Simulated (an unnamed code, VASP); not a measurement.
**GePt: VASP beside the unnamed code**

```
Ge Pt
1.0
     0.00000    2.66830    2.66830
     2.66830    0.00000    2.66830
     2.66830    2.66830    0.00000
Ge Pt
1 1
Cartesian
  0.0000 0.0000 0.0000
  4.0024 4.0024 4.0024
```

Change from the starting cell: species swapped into the HgSe type (F-43m, No. 216).

Alike in both runs: task relaxation of cell and atoms; functional PBE; k mesh 6 × 6 × 6; occupations gaussian, width 0.2 eV; no spin polarisation.

```csv
,VASP,unnamed code
version,VASP 6.6.1,unnamed code
potentials or method,"VASP PAW PBE potentials, release 64 (Ge_d, Pt), cutoff 500 eV","scalar-relativistic, plane waves, PAW"
valence electrons in the cell,24,32
```

VASP gave:

- gap on the k mesh at the Fermi level, each at its own relaxed structure (eV): none
- relaxed volume (Å³/atom): 22.32
- relaxed cell length with the largest relative difference (Å): 3.982

Question: Which values does the unnamed code return?

Answer: gap on the k mesh at the Fermi level, each at its own relaxed structure (eV): none; relaxed volume (Å³/atom): 22.18; relaxed cell length with the largest relative difference (Å): 3.974.

A gap of «none» marks a metal or a gap that the smearing closes. VASP's potentials hold 24 valence electrons a cell and the unnamed code's 32, so a difference there can come from the potentials and not from the codes.

Spin-orbit coupling is off throughout. Noted on VASP's run: the volume moved by over 15 %.

How long it took:

- unnamed code: 2 s of wall time on 1 thread of an AMD EPYC 9R45 (Zen 5), started by `dft run input.yaml --threads 1 --pin off --max-ram 2560MiB --backend cpu --events-out ev --progress --plain --runs-dir out`.

Each time is that of a single run on a host shared with other jobs, which can slow it. The unnamed code's time covers its whole relaxation, of 4 steps. The unnamed code was a development build. These times show the scale of the cost.
